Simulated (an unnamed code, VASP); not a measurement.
AgRu2S3 in VASP and in the unnamed code

```
Ag Ru S
1.0
     6.67457    0.00000    0.00000
    -3.33729    5.78035    0.00000
     0.00000    0.00000    2.88751
Ag Ru S
1 2 3
Direct
  0.00000 0.00000 0.00000
  0.33333 0.66667 0.00000
  0.66667 0.33333 0.00000
  0.50000 0.00000 0.50000
  0.50000 0.50000 0.50000
  0.00000 0.50000 0.50000
```

Change from the starting cell: species swapped into the YCo3B2 type (P6/mmm, No. 191).

Alike in both runs: functional PBE; k mesh 6 × 6 × 14; occupations gaussian, width 0.1 eV; no spin polarisation.

The unnamed code relaxed the structure, and its values are those at the end. VASP's run is a single point on that final structure, the one shown.

|  | VASP | unnamed code |
| --- | --- | --- |
| version | VASP 6.6.1 | unnamed code |
| potentials or method | VASP PAW PBE potentials, release 64 (Ag, Ru_pv, S) | scalar-relativistic, plane waves, PAW |
| plane-wave cutoff (eV) | 520 | 420 |
| valence electrons in the cell | 57 | 69 |

```tsv
	VASP	unnamed code	unnamed code less VASP
gap on the k mesh at the Fermi level (eV)	none	none	-
pressure (GPa)	-0.1	0.0	+0.10
```

A gap of «none» marks a metal or a gap that the smearing closes. With one functional, cell and mesh, what is left measures potentials, basis and numerics. VASP's potentials hold 57 valence electrons a cell and the unnamed code's 69, so a difference there can come from the potentials and not from the codes.

How long it took:

|  | VASP | unnamed code |
| --- | --- | --- |
| wall time | not given | 52 s |
| run on | 1 core | 1 thread |
| processor | Intel Xeon 6975P-C (Granite Rapids) | Intel Xeon at 2.8 GHz (Skylake/Cascade Lake) |
| launch command | `mpirun -np 1 vasp_std > vasp.out` | `dft run input.yaml --threads 1 --pin off --max-ram 2560MiB --backend cpu --events-out ev --progress --plain --runs-dir out` |

Each time is that of a single run on a host shared with other jobs, which can slow it. The unnamed code's time covers its whole relaxation, of 4 steps. The unnamed code was a development build.
